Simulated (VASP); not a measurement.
# SnO3 (P2_1/m) in VASP: a series of runs

The runs below take SnO3 through single point, with PBE.

Everything below comes from runs of VASP 6.6.1. Logs are shortened: lines on timing, memory, paths and dates and some standing lists are left out, and cuts for length are marked.

## (1) The cell of the first run

The structure is monoclinic, space group P2_1/m (No. 11). Conventional cell: a = 4.272 Å, b = 3.162 Å, c = 7.772 Å, α = 90.00°, β = 97.21°, γ = 90.00°. Sn (site symmetry m) has 8 O at 2.14 to 2.31 Å within 2.8 Å. Within 2.2 Å of O (site symmetry m) lie 1 O at 1.60 Å and 2 Sn at 2.16 Å. Within 2.2 Å of O (site symmetry m) lie 1 O at 1.60 Å and 2 Sn at 2.16 Å. Within 2.8 Å of O (site symmetry m) lie 4 Sn at 2.14 to 2.31 Å and 6 O at 2.72 to 2.80 Å.

## (2) Single point, PBE

INCAR

```
ALGO = Normal ; EDIFF = 1E-6
ENCUT = 520 ; GGA = PE
ISIF = 2 ; ISMEAR = 0
LASPH = T ; LCHARG = F
LREAL = F ; LWAVE = F
NBANDS = 42 ; NELM = 100
PREC = Accurate ; SIGMA = 0.2
```

KPOINTS

```
k-points
0
Gamma
  4 5 2
```

POSCAR

```
SnO3
1.0
    4.2722822074      0.0000000000     -0.0070675278
    0.0000000000      3.1618371552      0.0000000000
   -0.9628877090      0.0000000000      7.7120824737
Sn O
2 6
Direct
    0.2833283606      0.2500000000      0.6507505587
    0.7166716394      0.7500000000      0.3492494413
    0.5091129968      0.7500000000      0.8103474469
    0.1347144950      0.7500000000      0.8110007157
    0.2415104007      0.7500000000      0.4630698834
    0.4908870032      0.2500000000      0.1896525531
    0.8652855050      0.2500000000      0.1889992843
    0.7584895993      0.2500000000      0.5369301166
```

Potentials or basis: VASP PAW PBE potentials, release 64 (Sn_d, O).

Command:

```bash
$ cat potpaw_PBE.64/Sn_d/POTCAR potpaw_PBE.64/O/POTCAR > POTCAR
$ mpirun -np 1 vasp_std > vasp.out
```

OUTCAR:

```text
EDIFF = 1E-6
   ENCUT = 520
   GGA = PE
   ISIF = 2
   ISMEAR = 0
   LASPH = T
   LREAL = F
   NELM = 100
   PREC = Accurate

 ion  position               nearest neighbor table
   1  0.283  0.250  0.651-   5 2.14   5 2.14   4 2.16   4 2.16   3 2.16   3 2.16   8 2.30   8 2.31
                             2 3.53   2 3.53   2 3.54   2 3.54
   2  0.717  0.750  0.349-   8 2.14   8 2.14   7 2.16   7 2.16   6 2.16   6 2.16   5 2.30   5 2.31
                             1 3.53   1 3.53   1 3.54   1 3.54
   3  0.509  0.750  0.810-   4 1.60   1 2.16   1 2.16
   4  0.135  0.750  0.811-   3 1.60   1 2.16   1 2.16
   5  0.242  0.750  0.463-   1 2.14   1 2.14   2 2.30   2 2.31
   6  0.491  0.250  0.190-   7 1.60   2 2.16   2 2.16
   7  0.865  0.250  0.189-   6 1.60   2 2.16   2 2.16
   8  0.758  0.250  0.537-   2 2.14   2 2.14   1 2.30   1 2.31

  LATTYP: Found a simple monoclinic cell.
 ALAT       =     4.2722880532
 B/A-ratio  =     0.7400805179
 C/A-ratio  =     1.8191564629
 COS(beta)  =    -0.1255338708

  Lattice vectors:

 A1 = (   4.2722822074,   0.0000000000,  -0.0070675278)
 A2 = (   0.0000000000,   3.1618371552,   0.0000000000)
 A3 = (  -0.9628877090,   0.0000000000,   7.7120824737)

Analysis of symmetry for initial positions (statically):
=====================================================================
 Subroutine PRICEL returns:
 Original cell was already a primitive cell.

 Routine SETGRP: Setting up the symmetry group for a
 simple monoclinic supercell.

 Subroutine GETGRP returns: Found  4 space group operations
 (whereof  2 operations were pure point group operations)
 out of a pool of  4 trial point group operations.

The static configuration has the point symmetry S_2 .
 The point group associated with its full space group is C_2h.

Analysis of symmetry for dynamics (positions and initial velocities):
=====================================================================
 Subroutine PRICEL returns:
 Original cell was already a primitive cell.

 Routine SETGRP: Setting up the symmetry group for a
 simple monoclinic supercell.

 Subroutine GETGRP returns: Found  4 space group operations
 (whereof  2 operations were pure point group operations)
 out of a pool of  4 trial point group operations.

The dynamic configuration has the point symmetry S_2 .
 The point group associated with its full space group is C_2h.

 Subroutine INISYM returns: Found  4 space group operations
 (whereof  2 operations are pure point group operations),
 and found     1 'primitive' translations

----------------------------------------------------------------------------------------

                                     Primitive cell

  volume of cell :     104.1553

  direct lattice vectors                    reciprocal lattice vectors
     4.272282207  0.000000000 -0.007067528     0.234115290  0.000000000  0.029230332
     0.000000000  3.161837155  0.000000000     0.000000000  0.316271823  0.000000000
    -0.962887709  0.000000000  7.712082474     0.000214549  0.000000000  0.129693450

  length of vectors
     4.272288053  3.161837155  7.771960423     0.235933001  0.316271823  0.129693628

  position of ions in fractional coordinates (direct lattice)
     0.283328361  0.250000000  0.650750559
     0.716671639  0.750000000  0.349249441
     0.509112997  0.750000000  0.810347447
     0.134714495  0.750000000  0.811000716
     0.241510401  0.750000000  0.463069883
     0.490887003  0.250000000  0.189652553
     0.865285505  0.250000000  0.188999284
     0.758489599  0.250000000  0.536930117

  ion indices of the primitive-cell ions
   primitive index   ion index
                 1           1
                 2           2
                 3           3
                 4           4
                 5           5
                 6           6
                 7           7
                 8           8

----------------------------------------------------------------------------------------

 KPOINTS: k-points

Automatic generation of k-mesh.
 Grid dimensions read from file:
 generate k-points for:    4    5    2

 Generating k-lattice:

  Cartesian coordinates                     Fractional coordinates (reciprocal lattice)
     0.058528822  0.000000000  0.007307583     0.250000000  0.000000000  0.000000000
     0.000000000  0.063254365  0.000000000     0.000000000  0.200000000  0.000000000
     0.000107274  0.000000000  0.064846725     0.000000000  0.000000000  0.500000000

  Length of vectors
     0.058983250  0.063254365  0.064846814

  Shift w.r.t. Gamma in fractional coordinates (k-lattice)
     0.000000000  0.000000000  0.000000000

 Subroutine IBZKPT returns following result:
 ===========================================

 Found     18 irreducible k-points:

 Following reciprocal coordinates:
            Coordinates               Weight
  0.000000  0.000000  0.000000      1.000000
  0.250000  0.000000  0.000000      2.000000
  0.500000  0.000000  0.000000      1.000000
  0.000000  0.200000  0.000000      2.000000
  0.250000  0.200000  0.000000      4.000000
  0.500000  0.200000  0.000000      2.000000
[... 10 lines left out ...]
  0.250000  0.400000  0.500000      4.000000
  0.500000  0.400000  0.500000      2.000000
   k-points           NKPTS =     18   k-points in BZ     NKDIM =     18   number of bands    NBANDS=     42
   number of dos      NEDOS =    301   number of ions     NIONS =      8
   total plane-waves  NPLWV =  46080
   dimension x,y,z NGX =    32 NGY =   24 NGZ =   60
   dimension x,y,z NGXF=    64 NGYF=   48 NGZF=  120
   ions per type =               2   6
   NGX,Y,Z   is equivalent  to a cutoff of  12.45, 12.62, 12.83 a.u.
   NGXF,Y,Z  is equivalent  to a cutoff of  24.90, 25.24, 25.67 a.u.
 SYSTEM =  unknown system
   PREC   = accura    normal or accurate (medium, high low for compatibility)
   ISTART =      0    job   : 0-new  1-cont  2-samecut
   ICHARG =      2    charge: 1-file 2-atom 10-const
   ISPIN  =      1    spin polarized calculation?
   LNONCOLLINEAR =      F non collinear calculations
   LSORBIT =      F    spin-orbit coupling
   LASPH  =      T    aspherical Exc in radial PAW
   ENCUT  =  520.0 eV  38.22 Ry    6.18 a.u.   7.94  5.88 14.45*2*pi/ulx,y,z
   NELM   =    100;   NELMIN=  2; NELMDL= -5     # of ELM steps
   EDIFF  = 0.1E-05   stopping-criterion for ELM
   LREAL  =      F    real-space projection
   EDIFFG = 0.1E-04   stopping-criterion for IOM
   NSW    =      0    number of steps for IOM
   IBRION =     -1    ionic relax: 0-MD 1-quasi-New 2-CG
   NFREE  =      0    steps in history (QN), initial steepest desc. (CG)
   ISIF   =      2    stress and relaxation
   ISYM   =      2    0-nonsym 1-usesym 2-fastsym
   POTIM  = 0.5000    time-step for ionic-motion
   TEBEG  =    0.0;   TEEND  =   0.0 temperature during run
   PSTRESS=    0.0 pullay stress
   NELECT =      64.0000    total number of electrons
   NUPDOWN=      -1.0000    fix difference up-down
   EMIN   =  10.00;   EMAX   =-10.00  energy-range for DOS
   EFERMI =   0.00;   METHOD = LEGACY
   ISMEAR =     0;   SIGMA  =   0.20  broadening in eV -4-tet -1-fermi 0-gaus
   EFERMI_NEDOS =   21; number of points for ismear=-14 and -15
   IALGO  =     38    algorithm
   IMIX   =      4    mixing-type and parameters
     AMIX     =   0.40;   BMIX     =  1.00
     AMIX_MAG =   1.60;   BMIX_MAG =  1.00
  volume/ion in A,a.u.               =      13.02        87.86
  Fermi-wavevector in a.u.,A,eV,Ry     =   1.391792  2.630106 26.355644  1.937085
  Thomas-Fermi vector in A             =   2.515597
   LORBIT       =      0    0 simple, 1 ext, 2 COOP (PROOUT), +10 PAW based schemes
   GGA     = PE    functional components
   LHFCALC =     F    Hartree Fock is set to
   AEXX    =    0.0000 exact exchange contribution
   IVDW    =     0    specifies the selected vdW correction
   LEPSILON=     F    determine dielectric tensor
   LRPA    =     F    only Hartree local field effects (RPA)
 non-spin polarized calculation
 Gauss-broadening in eV      SIGMA  =   0.20
  energy-cutoff  :      520.00
  volume of cell :      104.16
 maximum number of plane-waves:      2818
 NGX is ok and might be reduce to    32

 number of electron      63.9999990 magnetization

 Free energy of the ion-electron system (eV)
  ---------------------------------------------------
  ext. energy  EPLUGINS =         0.00000000
  ---------------------------------------------------
  free energy    TOTEN  =       -42.90410267 eV

  energy without entropy =      -42.90407189  energy(sigma->0) =      -42.90408728

 E-fermi :   4.1005     XC(G=0): -10.1300

 val. band max:        3.5874105926   @ k =   0.0000   0.4000   0.5000
 cond. band min:       4.5600062100   @ k =   0.0000   0.0000   0.0000
 fundamental gap:      0.9725956174
 Fermi energy:         4.1005275292

 k-point     1 :       0.0000    0.0000    0.0000
  band No.  band energies     occupation
      1     -18.1797      2.00000
      2     -18.0703      2.00000
      3     -17.3761      2.00000
      4     -17.3602      2.00000
      5     -17.3379      2.00000
      6     -17.2868      2.00000
[... 34 lines left out ...]
     41      14.5906      0.00000
     42      14.6740      0.00000

 k-point     2 :       0.2500    0.0000    0.0000
  band No.  band energies     occupation
      1     -18.1529      2.00000
      2     -18.0706      2.00000
      3     -17.3994      2.00000
      4     -17.3324      2.00000
      5     -17.3263      2.00000
      6     -17.3142      2.00000
[... 34 lines left out ...]
     41      14.6875      0.00000
     42      15.1367      0.00000

 k-point     3 :       0.5000    0.0000    0.0000
  band No.  band energies     occupation
      1     -18.1050      2.00000
      2     -18.0926      2.00000
      3     -17.3912      2.00000
      4     -17.3912      2.00000
      5     -17.3176      2.00000
      6     -17.3166      2.00000
[... 627 lines left out ...]
      4     -17.3887      2.00000
      5     -17.3631      2.00000
      6     -17.2698      2.00000
[... 34 lines left out ...]
     41      14.0196      0.00000
     42      14.1167      0.00000

 k-point    18 :       0.5000    0.4000    0.5000
  band No.  band energies     occupation
      1     -18.3882      2.00000
      2     -18.3855      2.00000
      3     -17.3836      2.00000
      4     -17.3836      2.00000
      5     -17.3548      2.00000
      6     -17.3516      2.00000
[... 34 lines left out ...]
     41      14.3758      0.00000
     42      14.4183      0.00000

------------------------ aborting loop because EDIFF is reached ----------------------------------------

  FORCE on cell =-STRESS in cart. coord.  units (eV):
  Direction    XX          YY          ZZ          XY          YZ          ZX
  --------------------------------------------------------------------------------------
  -------------------------------------------------------------------------------------
  Total        0.1920130      0.6679462      0.3269583      0.0000000      0.0000000      0.0022931
  in kB        2.9536552     10.2747366      5.0294620      0.0000000      0.0000000      0.0352730
  external PRESSURE =       6.0859513 kB  Pullay stress =       0.0000000 kB

 VOLUME and BASIS-vectors are now :
 -----------------------------------------------------------------------------
  energy-cutoff  :      520.00
  volume of cell :      104.16
      direct lattice vectors                 reciprocal lattice vectors
     4.272282207  0.000000000 -0.007067528     0.234115290  0.000000000  0.029230332
     0.000000000  3.161837155  0.000000000     0.000000000  0.316271823  0.000000000
    -0.962887709  0.000000000  7.712082474     0.000214549  0.000000000  0.129693450

 POSITION                                       TOTAL-FORCE (eV/Angst)
 -----------------------------------------------------------------------------------
      0.58386      0.79046      5.01664         0.029695     -0.000000     -0.048195
      2.72554      2.37138      2.68838        -0.029695      0.000000      0.048195
      1.39480      2.37138      6.24587         0.133053      0.000000      0.055103
     -0.20536      2.37138      6.25355        -0.151047      0.000000      0.051051
      0.58592      2.37138      3.56953         0.000858     -0.000000     -0.028663
      1.91459      0.79046      1.45915        -0.133053      0.000000     -0.055103
      3.51476      0.79046      1.45146         0.151047      0.000000     -0.051051
      2.72348      0.79046      4.13549        -0.000858      0.000000      0.028663
 -----------------------------------------------------------------------------------
    total drift:                               -0.000000     -0.000000      0.000000

  FREE ENERGIE OF THE ION-ELECTRON SYSTEM (eV)
  ---------------------------------------------------
  free  energy   TOTEN  =       -42.9041026703 eV

  energy  without entropy=      -42.9040718885  energy(sigma->0) =      -42.90408728
```

Run time: 30 s. Hardware: 1 thread of Intel Xeon 6975P-C (Granite Rapids), shared host; peak memory 0.22 GiB.

Results:

```yaml
Free_energy: -42.9041 eV
Pressure: 0.6 GPa
Largest_force: 0.159 eV/Å
Band_gap_on_the_k_mesh: 0.97 eV (least direct gap 1.15 eV)
```

Forces on the atoms (eV/Å):
```
Sn   0.030  0.000 -0.048
Sn  -0.030  0.000  0.048
O    0.133  0.000  0.055
O   -0.151  0.000  0.051
O    0.001  0.000 -0.029
O   -0.133  0.000 -0.055
O    0.151  0.000 -0.051
O   -0.001  0.000  0.029
```

Stress tensor (GPa, compression positive):
```
0.30 0.00 0.00
0.00 1.03 0.00
0.00 0.00 0.50
```

Caveat: spin-orbit coupling is left out, which moves the levels of the heavy elements.

## (3) Single point, PBE

This run uses another cell than the first one, of 13.08 Å³/atom.

INCAR

```
ALGO = Normal ; EDIFF = 1E-6
ENCUT = 520 ; GGA = PE
ISIF = 2 ; ISMEAR = 0
LASPH = True ; LCHARG = False
LREAL = False ; LWAVE = False
NBANDS = 42 ; NELM = 60
PREC = Accurate ; SIGMA = 0.1
```

KPOINTS

```
k-points
0
Gamma
  4 4 2
```

POSCAR

```
SnO3
1.0
    0.0000000000     -3.1659651446      0.0000000000
   -4.2542555182      0.0000000000     -0.0121968483
    0.9495138087      0.0000000000     -7.7664244888
Sn O
2 6
Direct
    0.7500000000      0.7171703442      0.3501719988
    0.2500000000      0.2828296558      0.6498280012
    0.2500000000      0.4946250387      0.1911410299
    0.2500000000      0.8708791608      0.1918495148
    0.2500000000      0.7577544866      0.5364309427
    0.7500000000      0.5053749613      0.8088589701
    0.7500000000      0.1291208392      0.8081504852
    0.7500000000      0.2422455134      0.4635690573
```

Potentials or basis: VASP PAW PBE potentials, release 64 (Sn_d, O).

Command:

```bash
$ cat potpaw_PBE.64/Sn_d/POTCAR potpaw_PBE.64/O/POTCAR > POTCAR
$ mpirun -np 1 vasp_std > vasp.out
```

Run time: 30 s. Hardware: 1 thread of Intel Xeon 6975P-C (Granite Rapids), shared host; peak memory 0.23 GiB.

The run converged. Its results:

```
Free energy            : -42.8957 eV
Pressure               : 0.6 GPa
Largest force          : 0.144 eV/Å
Band gap on the k mesh : 0.97 eV (least direct gap 1.15 eV)
```

Forces in eV/Å, atoms in the order of the input:
```
Sn   0.000  0.000 -0.019
Sn   0.000  0.000  0.019
O    0.136  0.000  0.047
O   -0.137  0.000  0.046
O    0.001  0.000 -0.045
O   -0.136  0.000 -0.047
O    0.137  0.000 -0.046
O   -0.001  0.000  0.045
```

Stress tensor (GPa, compression positive):
```
0.59 0.00 0.01
0.00 0.87 0.00
0.01 0.00 0.46
```

Levels at points of the mesh, in eV from the valence-band top:
```csv
k point,band 28,band 29,band 30,band 31,band 32,band 33,band 34,band 35,band 36,band 37
"(0.00, 0.00, 0.00)",-1.63,-0.43,-0.22,-0.21,-0.17,0.97,2.80,4.21,4.22,6.02
"(0.50, 0.00, 0.00)",-2.07,-1.15,-1.15,0.00,0.00,3.83,3.83,4.26,4.26,8.77
"(0.00, 0.50, 0.00)",-2.19,-0.56,-0.42,-0.40,-0.35,2.23,2.27,2.88,3.04,6.94
"(0.50, 0.50, 0.00)",-1.55,-1.36,-1.36,-0.30,-0.30,2.63,2.63,4.31,4.31,7.32
"(0.00, 0.00, 0.50)",-1.64,-0.49,-0.22,-0.21,-0.10,1.39,2.55,4.20,4.22,6.17
"(0.50, 0.00, 0.50)",-1.99,-1.14,-1.14,-0.01,-0.01,3.82,3.82,4.26,4.26,8.90
"(0.00, 0.50, 0.50)",-2.20,-0.58,-0.42,-0.40,-0.39,2.35,2.37,2.77,2.95,6.83
"(0.50, 0.50, 0.50)",-1.55,-1.23,-1.23,-0.33,-0.33,2.64,2.64,4.33,4.33,7.26
```

Caveat: the k points lie up to 0.50 Å⁻¹ apart; spin-orbit coupling is left out, which moves the levels of the heavy elements. A k mesh can miss the band edges.
